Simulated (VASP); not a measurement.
# Hf2Sc3N (P4mm) in VASP: notebook

Hf2Sc3N is run at these levels: PBE; tasks: single point.

Program: VASP 6.6.1. These are calculated values, not measurements. Logs are shortened: lines on timing, memory, paths and dates and some standing lists are left out, and cuts for length are marked.

**1. The cell of the first run**

The structure is tetragonal, space group P4mm (No. 99). The conventional cell has a = 4.358 Å, b = 4.358 Å, c = 8.598 Å, α = 90.00°, β = 90.00°, γ = 90.00°. Hf (site symmetry 4mm) has 1 N at 1.87 Å within 2.5 Å. Hf (site symmetry 4mm) has 8 Sc at 3.08 to 3.13 Å and 4 N at 3.62 Å within 4.1 Å. Sc (site symmetry 2mm) has 6 Sc at 3.08 to 3.09 Å and 4 Hf at 3.13 to 3.37 Å within 4.1 Å. Within 2.6 Å of Sc (site symmetry 4mm) lie 1 N at 1.96 Å. Within 2.5 Å of N (site symmetry 4mm) lie 1 Hf at 1.87 Å and 1 Sc at 1.96 Å.

The cell was generated, and may not be a known phase.

**2. Single point, PBE**

The input, INCAR:

```
SYSTEM = Hf2Sc3N
PREC     = Accurate       ! precision mode
ENCUT    = 520            ! plane-wave cutoff, eV
EDIFF    = 1E-6           ! SCF threshold, eV
ISMEAR   = 0              ! smearing method
SIGMA    = 0.1            ! smearing width, eV
LREAL    = .False.        ! projectors in reciprocal space
LASPH    = .True.         ! aspherical terms in the spheres
NELM     = 60             ! most SCF steps
ALGO     = Fast           ! electronic algorithm
ISIF     = 2              ! what is computed and relaxed
LWAVE    = .False.        ! write WAVECAR
LCHARG   = .False.        ! write CHGCAR
GGA      = PE             ! functional
NBANDS   = 38             ! bands
```

The input, KPOINTS:

```
regular mesh
0
Gamma
  4 4 4
  0 0 0
```

The input, POSCAR:

```
Hf2Sc3N
1.0
    4.3583248995      0.0000000000      0.0000000000
    0.0000000000      4.3583248995      0.0000000000
    0.0000000000      0.0000000000      8.5975376678
Hf Sc N
2 3 1
Direct
    0.0000000000      0.0000000000      0.8246590304
    0.5000000000      0.5000000000      0.3848330572
    0.5000000000      0.0000000000      0.1230162760
    0.0000000000      0.5000000000      0.1230162760
    0.0000000000      0.0000000000      0.3784944972
    0.0000000000      0.0000000000      0.6067802832
```

Potentials or basis: VASP PAW PBE potentials, release 64 (Hf_pv, Sc_sv, N).

On the command line:

```
$ cat potpaw_PBE.64/Hf_pv/POTCAR potpaw_PBE.64/Sc_sv/POTCAR potpaw_PBE.64/N/POTCAR > POTCAR
$ mpirun -np 1 vasp_std > vasp.out
```

OUTCAR:

```text
SYSTEM = Hf2Sc3N
   PREC = Accurate
   ENCUT = 520
   EDIFF = 1E-6
   ISMEAR = 0
   LREAL = .False.
   LASPH = .True.
   NELM = 60
   ISIF = 2
   GGA = PE

 ion  position               nearest neighbor table
   1  0.000  0.000  0.825-   6 1.87   4 3.37   3 3.37   4 3.37   3 3.37
   2  0.500  0.500  0.385-   5 3.08   5 3.08   5 3.08   5 3.08   4 3.13   4 3.13   3 3.13   3 3.13

   3  0.500  0.000  0.123-   4 3.08   4 3.08   4 3.08   4 3.08   5 3.09   5 3.09   2 3.13   2 3.13
                             1 3.37   1 3.37
   4  0.000  0.500  0.123-   3 3.08   3 3.08   3 3.08   3 3.08   5 3.09   5 3.09   2 3.13   2 3.13
                             1 3.37   1 3.37
   5  0.000  0.000  0.378-   6 1.96   2 3.08   2 3.08   2 3.08   2 3.08   4 3.09   3 3.09   3 3.09
                             4 3.09
   6  0.000  0.000  0.607-   1 1.87   5 1.96

  LATTYP: Found a simple tetragonal cell.
 ALAT       =     4.3583248995
 C/A-ratio  =     1.9726702038

  Lattice vectors:

 A1 = (   4.3583248995,   0.0000000000,   0.0000000000)
 A2 = (   0.0000000000,   4.3583248995,   0.0000000000)
 A3 = (   0.0000000000,   0.0000000000,   8.5975376678)

Analysis of symmetry for initial positions (statically):
=====================================================================
 Subroutine PRICEL returns:
 Original cell was already a primitive cell.

 Routine SETGRP: Setting up the symmetry group for a
 simple tetragonal supercell.

 Subroutine GETGRP returns: Found  8 space group operations
 (whereof  8 operations were pure point group operations)
 out of a pool of 16 trial point group operations.

The static configuration has the point symmetry C_4v.

Analysis of symmetry for dynamics (positions and initial velocities):
=====================================================================
 Subroutine PRICEL returns:
 Original cell was already a primitive cell.

 Routine SETGRP: Setting up the symmetry group for a
 simple tetragonal supercell.

 Subroutine GETGRP returns: Found  8 space group operations
 (whereof  8 operations were pure point group operations)
 out of a pool of 16 trial point group operations.

The dynamic configuration has the point symmetry C_4v.

 Subroutine INISYM returns: Found  8 space group operations
 (whereof  8 operations are pure point group operations),
 and found     1 'primitive' translations

----------------------------------------------------------------------------------------

                                     Primitive cell

  volume of cell :     163.3102

  direct lattice vectors                    reciprocal lattice vectors
     4.358324900  0.000000000  0.000000000     0.229445951  0.000000000  0.000000000
     0.000000000  4.358324900  0.000000000     0.000000000  0.229445951  0.000000000
     0.000000000  0.000000000  8.597537668     0.000000000  0.000000000  0.116312372

  length of vectors
     4.358324900  4.358324900  8.597537668     0.229445951  0.229445951  0.116312372

  position of ions in fractional coordinates (direct lattice)
     0.000000000  0.000000000  0.824659030
     0.500000000  0.500000000  0.384833057
     0.500000000  0.000000000  0.123016276
     0.000000000  0.500000000  0.123016276
     0.000000000  0.000000000  0.378494497
     0.000000000  0.000000000  0.606780283

  ion indices of the primitive-cell ions
   primitive index   ion index
                 1           1
                 2           2
                 3           3
                 4           4
                 5           5
                 6           6

----------------------------------------------------------------------------------------

 KPOINTS: regular mesh

Automatic generation of k-mesh.
 Grid dimensions read from file:
 generate k-points for:    4    4    4

 Generating k-lattice:

  Cartesian coordinates                     Fractional coordinates (reciprocal lattice)
     0.057361488  0.000000000  0.000000000     0.250000000  0.000000000  0.000000000
     0.000000000  0.057361488  0.000000000     0.000000000  0.250000000  0.000000000
     0.000000000  0.000000000  0.029078093     0.000000000  0.000000000  0.250000000

  Length of vectors
     0.057361488  0.057361488  0.029078093

  Shift w.r.t. Gamma in fractional coordinates (k-lattice)
     0.000000000  0.000000000  0.000000000

 Subroutine IBZKPT returns following result:
 ===========================================

 Found     18 irreducible k-points:

 Following reciprocal coordinates:
            Coordinates               Weight
  0.000000  0.000000  0.000000      1.000000
  0.250000  0.000000  0.000000      4.000000
  0.500000  0.000000  0.000000      2.000000
  0.250000  0.250000  0.000000      4.000000
  0.500000  0.250000  0.000000      4.000000
  0.500000  0.500000  0.000000      1.000000
[... 10 lines left out ...]
  0.500000  0.250000  0.500000      4.000000
  0.500000  0.500000  0.500000      1.000000
[... 33 lines left out ...]
   ISMEAR =     0;   SIGMA  =   0.10  broadening in eV -4-tet -1-fermi 0-gaus
   EFERMI_NEDOS =   21; number of points for ismear=-14 and -15
   IALGO  =     68    algorithm
   IMIX   =      4    mixing-type and parameters
     AMIX     =   0.40;   BMIX     =  1.00
     AMIX_MAG =   1.60;   BMIX_MAG =  1.00
  volume/ion in A,a.u.               =      27.22       183.68
  Fermi-wavevector in a.u.,A,eV,Ry     =   1.159346  2.190846 18.287361  1.344083
  Thomas-Fermi vector in A             =   2.295939
   LORBIT       =      0    0 simple, 1 ext, 2 COOP (PROOUT), +10 PAW based schemes
   GGA     = PE    functional components
   LHFCALC =     F    Hartree Fock is set to
   AEXX    =    0.0000 exact exchange contribution
   IVDW    =     0    specifies the selected vdW correction
   LEPSILON=     F    determine dielectric tensor
   LRPA    =     F    only Hartree local field effects (RPA)
 non-spin polarized calculation
 RMM-DIIS sequential band-by-band and
 Gauss-broadening in eV      SIGMA  =   0.10
  energy-cutoff  :      520.00
  volume of cell :      163.31
 maximum number of plane-waves:      4424
   NGX = 17   NGY = 17   NGZ = 31

 number of electron      58.0000001 magnetization

 Free energy of the ion-electron system (eV)
  ---------------------------------------------------
  ext. energy  EPLUGINS =         0.00000000
  ---------------------------------------------------
  free energy    TOTEN  =       -44.20346694 eV

  energy without entropy =      -44.15645314  energy(sigma->0) =      -44.17996004

 E-fermi :   2.3474     XC(G=0):  -9.0935

 val. band max:        2.3454245787   @ k =   0.2500   0.2500   0.0000
 cond. band min:       2.3523175096   @ k =   0.2500   0.2500   0.2500
 fundamental gap:      0.0068929309
 Fermi energy:         2.3474067655

 k-point     1 :       0.0000    0.0000    0.0000
  band No.  band energies     occupation
      1     -46.7327      2.00000
      2     -46.6518      2.00000
      3     -46.1614      2.00000
      4     -29.1923      2.00000
      5     -29.1923      2.00000
      6     -28.9093      2.00000
[... 30 lines left out ...]
     37       5.1301      0.00000
     38       5.1431      0.00000

 k-point     2 :       0.2500    0.0000    0.0000
  band No.  band energies     occupation
      1     -46.7206      2.00000
      2     -46.6634      2.00000
      3     -46.1616      2.00000
      4     -29.1975      2.00000
      5     -29.1920      2.00000
      6     -28.9090      2.00000
[... 30 lines left out ...]
     37       4.4612      0.00000
     38       5.0196      0.00000

 k-point     3 :       0.5000    0.0000    0.0000
  band No.  band energies     occupation
      1     -46.6921      2.00000
      2     -46.6914      2.00000
      3     -46.1618      2.00000
      4     -29.2027      2.00000
      5     -29.1916      2.00000
      6     -28.9086      2.00000
[... 30 lines left out ...]
     37       4.3737      0.00000
[... 535 lines left out ...]
 k-point    17 :       0.5000    0.2500    0.5000
  band No.  band energies     occupation
      1     -46.6915      2.00000
      2     -46.6912      2.00000
      3     -46.1619      2.00000
      4     -29.2023      2.00000
      5     -29.1967      2.00000
      6     -28.9082      2.00000
[... 30 lines left out ...]
     37       4.1462      0.00000
     38       4.3736      0.00000

 k-point    18 :       0.5000    0.5000    0.5000
  band No.  band energies     occupation
      1     -46.6910      2.00000
      2     -46.6910      2.00000
      3     -46.1620      2.00000
      4     -29.2019      2.00000
      5     -29.2019      2.00000
      6     -28.9078      2.00000
[... 30 lines left out ...]
     37       4.5867      0.00000
     38       4.6655      0.00000

------------------------ aborting loop because EDIFF is reached ----------------------------------------

  FORCE on cell =-STRESS in cart. coord.  units (eV):
  Direction    XX          YY          ZZ          XY          YZ          ZX
  --------------------------------------------------------------------------------------
  -------------------------------------------------------------------------------------
  Total       -0.1005340     -0.1005340      0.1268978      0.0000000      0.0000000      0.0000000
  in kB       -0.9863024     -0.9863024      1.2449482      0.0000000      0.0000000      0.0000000
  external PRESSURE =      -0.2425522 kB  Pullay stress =       0.0000000 kB

 VOLUME and BASIS-vectors are now :
 -----------------------------------------------------------------------------
  energy-cutoff  :      520.00
  volume of cell :      163.31
      direct lattice vectors                 reciprocal lattice vectors
     4.358324900  0.000000000  0.000000000     0.229445951  0.000000000  0.000000000
     0.000000000  4.358324900  0.000000000     0.000000000  0.229445951  0.000000000
     0.000000000  0.000000000  8.597537668     0.000000000  0.000000000  0.116312372

 POSITION                                       TOTAL-FORCE (eV/Angst)
 -----------------------------------------------------------------------------------
      0.00000      0.00000      7.09004         0.000000     -0.000000     -0.055210
      2.17916      2.17916      3.30862         0.000000      0.000000      0.004408
      2.17916      0.00000      1.05764         0.000000     -0.000000      0.004182
      0.00000      2.17916      1.05764         0.000000     -0.000000      0.004182
      0.00000      0.00000      3.25412         0.000000      0.000000     -0.076477
      0.00000      0.00000      5.21682         0.000000      0.000000      0.118915
 -----------------------------------------------------------------------------------
    total drift:                                0.000000      0.000000      0.005840

  FREE ENERGIE OF THE ION-ELECTRON SYSTEM (eV)
  ---------------------------------------------------
  free  energy   TOTEN  =       -44.2034669356 eV

  energy  without entropy=      -44.1564531423  energy(sigma->0) =      -44.17996004
```

It took 5.9 min on 1 thread of Oxide Virtual Turin-like, shared host; peak memory 0.27 GiB.

What came out:

* Free energy: -44.2035 eV
* Pressure: 0.0 GPa
* Largest force: 0.119 eV/Å
* Band gap on the k mesh: zero (bands 29 and 30 overlap by 1.01 eV)

Forces in eV/Å, atoms in the order of the input:
```
Hf   0.000  0.000 -0.055
Hf   0.000  0.000  0.004
Sc   0.000  0.000  0.004
Sc   0.000  0.000  0.004
Sc   0.000  0.000 -0.076
N    0.000  0.000  0.119
```

Levels at points of the mesh, in eV from the Fermi level:
| k point | band 26 | band 27 | band 28 | band 29 | band 30 | band 31 | band 32 | band 33 |
| --- | --- | --- | --- | --- | --- | --- | --- | --- |
| (0.00, 0.00, 0.00) | -1.55 | -1.15 | -0.56 | -0.33 | -0.33 | 0.11 | 0.82 | 1.23 |
| (0.50, 0.00, 0.00) | -0.87 | -0.53 | -0.31 | 0.18 | 0.22 | 0.63 | 0.97 | 0.97 |
| (0.50, 0.50, 0.00) | -1.19 | -0.60 | -0.48 | 0.42 | 0.42 | 0.72 | 1.08 | 1.09 |
| (0.00, 0.00, 0.50) | -1.52 | -0.92 | -0.56 | -0.06 | -0.06 | 0.03 | 0.80 | 1.18 |
| (0.50, 0.00, 0.50) | -1.12 | -0.30 | -0.17 | 0.19 | 0.22 | 0.36 | 1.00 | 1.03 |
| (0.50, 0.50, 0.50) | -1.32 | -0.48 | -0.20 | 0.68 | 0.78 | 0.78 | 1.10 | 1.10 |

Caveat: the k points lie up to 0.36 Å⁻¹ apart, too coarse for converged energies and pressures of a metal; spin-orbit coupling is left out, which moves the levels of the heavy elements.

**3. Single point, PBE**

This run uses another cell than the first one, of 18.46 Å³/atom.

The input, INCAR:

```
SYSTEM = Hf2Sc3N
PREC = Accurate
ENCUT = 520
EDIFF = 1E-6
ISMEAR = 0
SIGMA = 0.1
LREAL = .False.
LASPH = .True.
NELM = 60
ALGO = Fast
ISIF = 2
LWAVE = .False.
LCHARG = .True.
GGA = PE
LELF = .True.
LVHAR = .True.
NBANDS = 38
```

The input, KPOINTS:

```
Automatic mesh
0
Gamma
  4 4 4
  0 0 0
```

The input, POSCAR:

```
Hf2Sc3N
1.0
    4.2940170000      0.0000000000      0.0000000000
    0.0000000000      4.2940170000      0.0000000000
    0.0000000000      0.0000000000      6.0069631500
Hf Sc N
2 3 1
Direct
    0.0000000000      0.0000000000      0.9039887000
    0.5000000000      0.5000000000      0.4745441400
    0.5000000000      0.0000000000      0.0944456500
    0.0000000000      0.5000000000      0.0944456500
    0.0000000000      0.0000000000      0.3056008900
    0.0000000000      0.0000000000      0.5677743900
```

Potentials or basis: VASP PAW PBE potentials, release 64 (Hf_pv, Sc_sv, N).

On the command line:

```
$ cat potpaw_PBE.64/Hf_pv/POTCAR potpaw_PBE.64/Sc_sv/POTCAR potpaw_PBE.64/N/POTCAR > POTCAR
$ mpirun -np 1 vasp_std > vasp.out
```

Wall time 3.3 min (1 thread of Oxide Virtual Turin-like, shared host); peak memory 0.22 GiB.

Results (log left out):

* Free energy: -36.0244 eV
* Pressure: 33.0 GPa
* Largest force: 12.689 eV/Å
* Band gap on the k mesh: zero (bands 29 and 30 overlap by 0.38 eV)

Forces in eV/Å, atoms in the order of the input:
```
Hf   0.000  0.000 -7.304
Hf   0.000  0.000  2.427
Sc   0.000  0.000 -0.253
Sc   0.000  0.000 -0.253
Sc   0.000  0.000 -7.307
N    0.000  0.000 12.689
```

Stress tensor (GPa, compression positive):
```
21.58  0.00  0.00
 0.00 21.58  0.00
 0.00  0.00 55.79
```

Levels at points of the mesh, in eV from the Fermi level:
```
           k point  band 25  band 26  band 27  band 28  band 29  band 30  band 31  band 32  band 33  band 34
(0.00, 0.00, 0.00)    -1.91    -1.72    -0.74    -0.38     0.07     0.07     0.70     1.02     1.96     1.96
(0.50, 0.00, 0.00)    -1.20    -1.19    -0.55    -0.50     0.01     0.11     0.44     0.46     0.69     1.69
(0.50, 0.50, 0.00)    -1.62    -1.58    -1.15    -0.06     0.12     0.13     0.13     1.22     1.22     1.57
(0.00, 0.00, 0.50)    -2.17    -1.25    -0.72    -0.12     0.29     0.29     0.66     0.72     0.98     0.98
(0.50, 0.00, 0.50)    -1.46    -1.37    -1.05    -0.35    -0.25    -0.04     0.33     0.68     1.20     1.41
(0.50, 0.50, 0.50)    -2.33    -1.40    -1.21    -0.91    -0.91    -0.09     0.74     1.56     2.04     2.35
```

Caveat: the k points lie up to 0.37 Å⁻¹ apart; spin-orbit coupling is left out, which moves the levels of the heavy elements; forces of over 1 eV/Å act on the atoms, so gaps and moduli don't describe the material at rest.

**4. Single point, PBE**

This run uses another cell than the first one, of 26.87 Å³/atom.

The input, INCAR:

```
PREC = Accurate
ENCUT = 520
EDIFF = 1E-6
ISMEAR = 0
SIGMA = 0.1
LREAL = F
LASPH = T
NELM = 80
ALGO = Fast
ISIF = 2
LWAVE = F
LCHARG = F
GGA = PE
NBANDS = 38
```

The input, KPOINTS:

```
Automatic mesh
0
Gamma
  10 10 6
```

The input, POSCAR:

```
Hf2Sc3N
1.0
    4.3345936047      0.0000000000      0.0000000000
    0.0000000000      4.3345936047      0.0000000000
    0.0000000000      0.0000000000      8.5820506392
Hf Sc N
2 3 1
Direct
    0.0000000000      0.0000000000      0.8236467690
    0.5000000000      0.5000000000      0.3903226259
    0.5000000000      0.0000000000      0.1229787691
    0.0000000000      0.5000000000      0.1229787691
    0.0000000000      0.0000000000      0.3759552815
    0.0000000000      0.0000000000      0.6049172055
```

On the command line:

```
$ cat potpaw_PBE.64/Hf_pv/POTCAR potpaw_PBE.64/Sc_sv/POTCAR potpaw_PBE.64/N/POTCAR > POTCAR
$ mpirun -np 1 vasp_std > vasp.out
```

Run time: 23 min. Hardware: 1 thread of Oxide Virtual Turin-like, shared host; peak memory 0.54 GiB.

It converged, with:

```
Free energy            : -44.2410 eV
Pressure               : 0.0 GPa
Largest force          : 0.087 eV/Å
Band gap on the k mesh : zero (bands 29 and 30 overlap by 1.02 eV)
```

Forces in eV/Å, atoms in the order of the input:
```
Hf   0.000  0.000 -0.023
Hf   0.000  0.000  0.003
Sc   0.000  0.000 -0.002
Sc   0.000  0.000 -0.002
Sc   0.000  0.000 -0.064
N    0.000  0.000  0.087
```

Stress tensor (GPa, compression positive):
```
-0.08  0.00  0.00
 0.00 -0.08  0.00
 0.00  0.00  0.01
```

Levels at points of the mesh, in eV from the Fermi level:
```
           k point  band 26  band 27  band 28  band 29  band 30  band 31  band 32  band 33
(0.00, 0.00, 0.00)    -1.62    -1.20    -0.61    -0.37    -0.37     0.09     0.76     1.17
(0.50, 0.00, 0.00)    -0.89    -0.58    -0.36     0.13     0.25     0.67     0.93     0.96
(0.50, 0.50, 0.00)    -1.18    -0.65    -0.50     0.39     0.39     0.68     1.01     1.04
(0.00, 0.00, 0.50)    -1.59    -0.96    -0.60    -0.09    -0.09     0.00     0.74     1.17
(0.50, 0.00, 0.50)    -1.15    -0.34    -0.21     0.13     0.25     0.36     0.99     1.01
(0.50, 0.50, 0.50)    -1.34    -0.52    -0.20     0.64     0.74     0.74     1.07     1.07
```

Caveat: spin-orbit coupling is left out, which moves the levels of the heavy elements.

**5. The runs side by side**

| cell | k mesh | gap on the mesh (eV) | pressure (GPa) | largest force (eV/Å) |
| --- | --- | --- | --- | --- |
| a = 4.358, b = 4.358, c = 8.598 Å, 6 atoms, atomic positions A | 4 × 4 × 4 | none | 0.0 | 0.12 |
| a = 4.294, b = 4.294, c = 6.007 Å, 6 atoms, atomic positions B | 4 × 4 × 4 | none | 33.0 | 12.69 |
| a = 4.335, b = 4.335, c = 8.582 Å, 6 atoms, atomic positions C | 10 × 10 × 6 | none | 0.0 | 0.09 |

Alike in all rows: task single point; level PBE; potentials or basis VASP PAW PBE potentials, release 64 (Hf_pv, Sc_sv, N); no spin polarisation; cutoff (eV) 520; smearing gaussian 0.1 eV.

Caveats: some runs use coarse meshes; spin-orbit coupling is left out, which moves the levels of the heavy elements; forces of over 1 eV/Å act on the atoms, so gaps and moduli don't describe the material at rest (at least some runs).

Total energies depend on the potentials used, so only differences within one code and one set of settings carry meaning.

The gap in the log of VASP goes by the Fermi energy; the results here count the filled bands.